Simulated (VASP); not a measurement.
Write the native input for VASP 6.6.1 that does the following.

| Quantity | Value |
| --- | --- |
| Task | single point |
| Functional | PBE |
| Potentials or basis | VASP PAW PBE potentials, release 64 (Zr_sv, N_h) |
| Cutoff | 1330 eV |
| k mesh | 7 × 7 × 7 |
| Occupations | fermi-dirac, width 0.051704 eV |
| Spin | no spin polarisation |
| Hubbard terms | Zr d U = 2.7 eV |
| Dipole correction | no |
| Further INCAR settings | ALGO = Normal; EDIFF = 1e-06; NBANDS = 16 |

The structure of ZrN lies in POSCAR:

```
ZrN
1.0
    0.0000000000      2.2942655869      2.2942655869
    2.2942655869      0.0000000000      2.2942655869
    2.2942655869      2.2942655869      0.0000000000
Zr N
1 1
Direct
    0.5000000000      0.5000000000      0.5000000000
    0.0000000000      0.0000000000      0.0000000000
```

The input as run:

INCAR

```
SYSTEM = ZrN
  PREC = Accurate
  ENCUT = 1330
  EDIFF = 1E-6
  ISMEAR = -1
  SIGMA = 0.051703999572871064
  LREAL = .False.
  LASPH = .True.
  NELM = 200
  ALGO = Normal
  ISIF = 2
  LWAVE = .False.
  LCHARG = .False.
  LMAXMIX = 4
  LDAU = .True.
  LDAUTYPE = 2
  LDAUL = 2 -1
  LDAUU = 2.7 0
  LDAUJ = 0 0
  LDAUPRINT = 1
  GGA = PE
  NBANDS = 16
  GGA_COMPAT = .False.
```

KPOINTS

```
regular mesh
0
Gamma
  7 7 7
  0 0 0
```

Potentials or basis: VASP PAW PBE potentials, release 64 (Zr_sv, N_h).

The run is started by

```sh
$ cat potpaw_PBE.64/Zr_sv/POTCAR potpaw_PBE.64/N_h/POTCAR > POTCAR
$ mpirun -np 1 vasp_std > vasp.out
```

Results of the run:

```
Pressure               : 9.4 GPa
Band gap on the k mesh : zero (an odd number of electrons rules out a gap without spin polarisation)
```

Caveat: the cell stands under pressure; an odd number of electrons without spin polarisation forces a metal; a magnetic or distorted state may lie lower; U without spin polarisation on a metal has little footing.

Wall time 43 s on 1 thread of AMD EPYC 7R43 64-Core Processor (Zen 3), on a shared host, peak memory 0.22 GiB.
